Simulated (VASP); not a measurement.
# Hf3ZrTe8 (C2/m) in VASP: single point with PBE

Aim: the single point of Hf3ZrTe8 with PBE.

Everything below comes from runs of VASP 6.6.1. Logs are shortened: lines on timing, memory, paths and dates and some standing lists are left out, and cuts for length are marked.

**1. The cell of the first run**

The structure is monoclinic, space group C2/m (No. 12). The conventional cell has a = 14.318 Å, b = 7.954 Å, c = 6.890 Å, α = 90.00°, β = 90.03°, γ = 90.00°. Within 3.8 Å of Zr (site symmetry 2/m) lie 6 Te at 2.92 Å. Within 3.8 Å of Hf (site symmetry 2/m) lie 6 Te at 2.90 Å. Hf (site symmetry 2) has 6 Te at 2.90 Å within 3.8 Å. Te (site symmetry m) has 3 Hf at 2.90 Å within 3.8 Å. Te (site symmetry m) has 2 Hf at 2.90 Å and 1 Zr at 2.92 Å within 3.8 Å. Te (site symmetry 1) has 2 Hf at 2.90 Å and 1 Zr at 2.92 Å within 3.8 Å.

**2. Single point, PBE**

Contents of INCAR:

```
PREC = Accurate
ENCUT = 520
EDIFF = 1E-7
ISMEAR = 0
SIGMA = 0.1
LREAL = F
LASPH = T
NELM = 100
ALGO = Normal
ISIF = 2
LWAVE = F
LCHARG = T
GGA = PE
LELF = T
LVHAR = T
NBANDS = 57
```

Contents of KPOINTS:

```
Automatic mesh
0
Gamma
  4 4 4
```

Contents of POSCAR:

```
Hf3ZrTe8
1.0
    7.1590171000     -3.9768899000      0.0000000000
    7.1590171000      3.9768899000      0.0000000000
   -0.0040156000      0.0000000000      6.8903381000
Zr Hf Te
1 3 8
Direct
    0.5000000000      0.5000000000      0.0000000000
    0.0000000000      0.0000000000      0.0000000000
    0.7495270000      0.2504730000      0.5000000000
    0.2504730000      0.7495270000      0.5000000000
    0.1236420000      0.1236420000      0.3331850000
    0.6244140000      0.6244140000      0.3355180000
    0.8758560000      0.3727610000      0.8322540000
    0.3727610000      0.8758560000      0.8322540000
    0.1241440000      0.6272390000      0.1677460000
    0.6272390000      0.1241440000      0.1677460000
    0.8763580000      0.8763580000      0.6668150000
    0.3755860000      0.3755860000      0.6644820000
```

Potentials or basis: VASP PAW PBE potentials, release 64 (Zr_sv, Hf_pv, Te).

Run with:

```console
> cat potpaw_PBE.64/Zr_sv/POTCAR potpaw_PBE.64/Hf_pv/POTCAR potpaw_PBE.64/Te/POTCAR > POTCAR
> mpirun -np 1 vasp_std > vasp.out
```

OUTCAR:

```text
PREC = Accurate
   ENCUT = 520
   EDIFF = 1E-7
   ISMEAR = 0
   LREAL = F
   LASPH = T
   NELM = 100
   ISIF = 2
   GGA = PE

 ion  position               nearest neighbor table
   1  0.500  0.500  0.000-   7 2.92   8 2.92   9 2.92  10 2.92   6 2.92  12 2.92
   2  0.000  0.000  0.000-   5 2.90  11 2.90   8 2.90   9 2.90  10 2.90   7 2.90
   3  0.750  0.250  0.500-   6 2.90  12 2.90  10 2.90   7 2.90  11 2.90   5 2.90
   4  0.250  0.750  0.500-   6 2.90  12 2.90   9 2.90   8 2.90  11 2.90   5 2.90
   5  0.124  0.124  0.333-   2 2.90   3 2.90   4 2.90
   6  0.624  0.624  0.336-   3 2.90   4 2.90   1 2.92
   7  0.876  0.373  0.832-   3 2.90   2 2.90   1 2.92
   8  0.373  0.876  0.832-   4 2.90   2 2.90   1 2.92
   9  0.124  0.627  0.168-   4 2.90   2 2.90   1 2.92
  10  0.627  0.124  0.168-   3 2.90   2 2.90   1 2.92
  11  0.876  0.876  0.667-   2 2.90   3 2.90   4 2.90
  12  0.376  0.376  0.664-   3 2.90   4 2.90   1 2.92

  LATTYP: Found a base centered monoclinic cell.
 ALAT       =    14.3180342000
 B/A-ratio  =     0.5555078085
 C/A-ratio  =     0.4812350057
 COS(beta)  =    -0.0005827870

  Lattice vectors:

 A1 = (   7.1590171000,  -3.9768899000,   0.0000000000)
 A2 = (   7.1590171000,   3.9768899000,   0.0000000000)
 A3 = (  -0.0040156000,   0.0000000000,   6.8903381000)

Analysis of symmetry for initial positions (statically):
=====================================================================
 Subroutine PRICEL returns:
 Original cell was already a primitive cell.

 Routine SETGRP: Setting up the symmetry group for a
 base centered monoclinic supercell.

 Subroutine GETGRP returns: Found  4 space group operations
 (whereof  4 operations were pure point group operations)
 out of a pool of  4 trial point group operations.

The static configuration has the point symmetry C_2h.

Analysis of symmetry for dynamics (positions and initial velocities):
=====================================================================
 Subroutine PRICEL returns:
 Original cell was already a primitive cell.

 Routine SETGRP: Setting up the symmetry group for a
 base centered monoclinic supercell.

 Subroutine GETGRP returns: Found  4 space group operations
 (whereof  4 operations were pure point group operations)
 out of a pool of  4 trial point group operations.

[... 126 lines left out ...]
   ISYM   =      2    0-nonsym 1-usesym 2-fastsym
   POTIM  = 0.5000    time-step for ionic-motion
   TEBEG  =    0.0;   TEEND  =   0.0 temperature during run
   PSTRESS=    0.0 pullay stress
   NELECT =      90.0000    total number of electrons
   NUPDOWN=      -1.0000    fix difference up-down
   EMIN   =  10.00;   EMAX   =-10.00  energy-range for DOS
   EFERMI =   0.00;   METHOD = LEGACY
   ISMEAR =     0;   SIGMA  =   0.10  broadening in eV -4-tet -1-fermi 0-gaus
   EFERMI_NEDOS =   21; number of points for ismear=-14 and -15
   IALGO  =     38    algorithm
   IMIX   =      4    mixing-type and parameters
     AMIX     =   0.40;   BMIX     =  1.00
     AMIX_MAG =   1.60;   BMIX_MAG =  1.00
  volume/ion in A,a.u.               =      32.70       220.64
  Fermi-wavevector in a.u.,A,eV,Ry     =   1.002151  1.893791 13.664422  1.004307
  Thomas-Fermi vector in A             =   2.134620
   LORBIT       =      0    0 simple, 1 ext, 2 COOP (PROOUT), +10 PAW based schemes
   GGA     = PE    functional components
   LHFCALC =     F    Hartree Fock is set to
   AEXX    =    0.0000 exact exchange contribution
   IVDW    =     0    specifies the selected vdW correction
   LEPSILON=     F    determine dielectric tensor
   LRPA    =     F    only Hartree local field effects (RPA)
 non-spin polarized calculation
 Gauss-broadening in eV      SIGMA  =   0.10
  energy-cutoff  :      520.00
  volume of cell :      392.34
 maximum number of plane-waves:     10592
 NGX is ok and might be reduce to    64
   NGX = 31   NGY = 31   NGZ = 25

 number of electron      90.0000003 magnetization

 Free energy of the ion-electron system (eV)
  ---------------------------------------------------
  ext. energy  EPLUGINS =         0.00000000
  ---------------------------------------------------
  free energy    TOTEN  =       -73.58611934 eV

  energy without entropy =      -73.57476658  energy(sigma->0) =      -73.58044296

 E-fermi :   4.9017     XC(G=0):  -9.1099

 val. band max:        4.9009969264   @ k =  -0.2500  -0.2500   0.2500
 cond. band min:       4.9101798191   @ k =   0.2500   0.2500   0.0000
 fundamental gap:      0.0091828927
 Fermi energy:         4.9017187145

 k-point     1 :       0.0000    0.0000    0.0000
  band No.  band energies     occupation
      1     -44.8511      2.00000
      2     -26.7479      2.00000
      3     -26.7469      2.00000
      4     -26.7232      2.00000
      5     -26.7145      2.00000
      6     -26.7028      2.00000
[... 1429 lines left out ...]
     56       7.3429      0.00000
     57       7.4302      0.00000

------------------------ aborting loop because EDIFF is reached ----------------------------------------

  FORCE on cell =-STRESS in cart. coord.  units (eV):
  Direction    XX          YY          ZZ          XY          YZ          ZX
  --------------------------------------------------------------------------------------
  -------------------------------------------------------------------------------------
  Total       -0.1086491     -0.3389244     -0.8192429      0.0000000      0.0000000      0.0212146
  in kB       -0.4436793     -1.3840313     -3.3454594      0.0000000      0.0000000      0.0866319
  external PRESSURE =      -1.7243900 kB  Pullay stress =       0.0000000 kB

 VOLUME and BASIS-vectors are now :
 -----------------------------------------------------------------------------
  energy-cutoff  :      520.00
  volume of cell :      392.34
      direct lattice vectors                 reciprocal lattice vectors
     7.159017100 -3.976889900  0.000000000     0.069841990 -0.125726387  0.000040703
     7.159017100  3.976889900  0.000000000     0.069841990  0.125726387  0.000040703
    -0.004015600  0.000000000  6.890338100     0.000000000  0.000000000  0.145130759

 POSITION                                       TOTAL-FORCE (eV/Angst)
 -----------------------------------------------------------------------------------
      7.15902      0.00000      0.00000        -0.000000      0.000000      0.000000
      0.00000      0.00000      0.00000        -0.000000      0.000000      0.000000
      7.15701     -1.98468      3.44517        -0.000000      0.001495      0.000000
      7.15701      1.98468      3.44517        -0.000000     -0.001495     -0.000000
      1.76897      0.00000      2.29576        -0.018688      0.000000      0.003354
      8.93903      0.00000      2.31183        -0.007309      0.000000      0.018061
      8.93553     -2.00075      5.73451        -0.005434     -0.015923     -0.007050
      8.93553      2.00075      5.73451        -0.005434      0.015923     -0.007050
      5.37849      2.00075      1.15583         0.005434      0.015923      0.007050
      5.37849     -2.00075      1.15583         0.005434     -0.015923      0.007050
     12.54505      0.00000      4.59458         0.018688      0.000000     -0.003354
      5.37498      0.00000      4.57851         0.007309      0.000000     -0.018061
 -----------------------------------------------------------------------------------
    total drift:                               -0.000000     -0.000000      0.000000

  FREE ENERGIE OF THE ION-ELECTRON SYSTEM (eV)
  ---------------------------------------------------
  free  energy   TOTEN  =       -73.5861193403 eV

  energy  without entropy=      -73.5747665756  energy(sigma->0) =      -73.58044296
```

OSZICAR:

```text
N       E                     dE             d eps       ncg     rms          rms(c)
DAV:   1     0.530959642446E+03    0.53096E+03   -0.39985E+04  3080   0.135E+03
DAV:   2    -0.277931371181E+02   -0.55875E+03   -0.54257E+03  3353   0.290E+02
DAV:   3    -0.748704041708E+02   -0.47077E+02   -0.46320E+02  3695   0.657E+01
DAV:   4    -0.775868989886E+02   -0.27165E+01   -0.27084E+01  4560   0.146E+01
DAV:   5    -0.777138159360E+02   -0.12692E+00   -0.12688E+00  3832   0.235E+00    0.718E+01
DAV:   6    -0.738948137780E+02    0.38190E+01   -0.16090E+01  3358   0.106E+01    0.489E+01
DAV:   7    -0.737404622437E+02    0.15435E+00   -0.58931E+00  3319   0.698E+00    0.103E+01
DAV:   8    -0.736058074410E+02    0.13465E+00   -0.81690E-01  3526   0.271E+00    0.252E+00
DAV:   9    -0.735890064921E+02    0.16801E-01   -0.16471E-01  4079   0.110E+00    0.118E+00
DAV:  10    -0.735859225707E+02    0.30839E-02   -0.33089E-02  3550   0.589E-01    0.497E-01
DAV:  11    -0.735861218711E+02   -0.19930E-03   -0.24144E-03  4055   0.155E-01    0.428E-01
DAV:  12    -0.735861518421E+02   -0.29971E-04   -0.46737E-04  3584   0.632E-02    0.203E-01
DAV:  13    -0.735861181626E+02    0.33679E-04   -0.29303E-04  3583   0.496E-02    0.366E-02
DAV:  14    -0.735861177808E+02    0.38186E-06   -0.38739E-05  3624   0.167E-02    0.230E-02
DAV:  15    -0.735861175001E+02    0.28068E-06   -0.32269E-06  3984   0.531E-03    0.174E-02
DAV:  16    -0.735861191956E+02   -0.16956E-05   -0.67021E-06  4047   0.769E-03    0.114E-02
DAV:  17    -0.735861193942E+02   -0.19857E-06   -0.59151E-07  3512   0.233E-03    0.544E-03
DAV:  18    -0.735861193403E+02    0.53898E-07   -0.94843E-08  2028   0.115E-03
   1 F= -.73586119E+02 E0= -.73580443E+02  d E =-.113528E-01
```

stdout:

```text
POSCAR found type information on POSCAR ZrHfTe
 POSCAR found :  3 types and      12 ions
 scaLAPACK will be used
 LDA part: xc-table for (Slater+PW92), standard interpolation
 POSCAR, INCAR and KPOINTS ok, starting setup
 FFT: planning ... GRIDC
 FFT: planning ... GRID_SOFT
 FFT: planning ... GRID
 WAVECAR not read
 entering main loop
```

It took 8.8 min on 1 thread of Intel Xeon 6975P-C (Granite Rapids), shared host; peak memory 0.79 GiB.

Results:

| Quantity | Value |
| --- | --- |
| Free energy | -73.5861 eV |
| Pressure | -0.2 GPa |
| Largest force | 0.019 eV/Å |
| Band gap on the k mesh | zero (bands 45 and 46 overlap by 0.51 eV) |

Forces in eV/Å, atoms in the order of the input:
```
Zr   0.000  0.000  0.000
Hf   0.000  0.000  0.000
Hf   0.000  0.001  0.000
Hf   0.000 -0.001  0.000
Te  -0.019  0.000  0.003
Te  -0.007  0.000  0.018
Te  -0.005 -0.016 -0.007
Te  -0.005  0.016 -0.007
Te   0.005  0.016  0.007
Te   0.005 -0.016  0.007
Te   0.019  0.000 -0.003
Te   0.007  0.000 -0.018
```

Stress tensor (GPa, compression positive):
```
-0.04  0.00  0.01
 0.00 -0.14  0.00
 0.01  0.00 -0.33
```

Levels at points of the mesh, in eV from the Fermi level:
| k point | band 41 | band 42 | band 43 | band 44 | band 45 | band 46 | band 47 | band 48 | band 49 | band 50 |
| --- | --- | --- | --- | --- | --- | --- | --- | --- | --- | --- |
| (0.00, 0.00, 0.00) | -1.77 | -1.14 | -0.33 | 0.08 | 0.38 | 0.38 | 0.73 | 0.84 | 0.85 | 1.25 |
| (0.50, 0.00, 0.00) | -1.84 | -1.20 | -1.19 | -0.84 | -0.81 | 0.82 | 0.98 | 1.21 | 1.34 | 1.36 |
| (0.50, 0.50, 0.00) | -1.66 | -1.35 | -0.93 | -0.13 | 0.26 | 0.26 | 0.83 | 0.84 | 1.14 | 1.37 |
| (0.00, 0.00, 0.50) | -0.92 | -0.88 | -0.84 | -0.82 | -0.79 | -0.14 | -0.12 | 0.32 | 0.43 | 1.71 |
| (0.50, 0.00, 0.50) | -1.62 | -1.45 | -1.41 | -1.11 | -1.06 | 0.56 | 0.72 | 0.84 | 1.00 | 1.40 |
| (0.50, 0.50, 0.50) | -1.33 | -1.16 | -1.13 | -0.85 | -0.80 | 0.06 | 0.10 | 0.36 | 0.45 | 1.87 |

Caveat: spin-orbit coupling is left out, which moves the levels of the heavy elements.
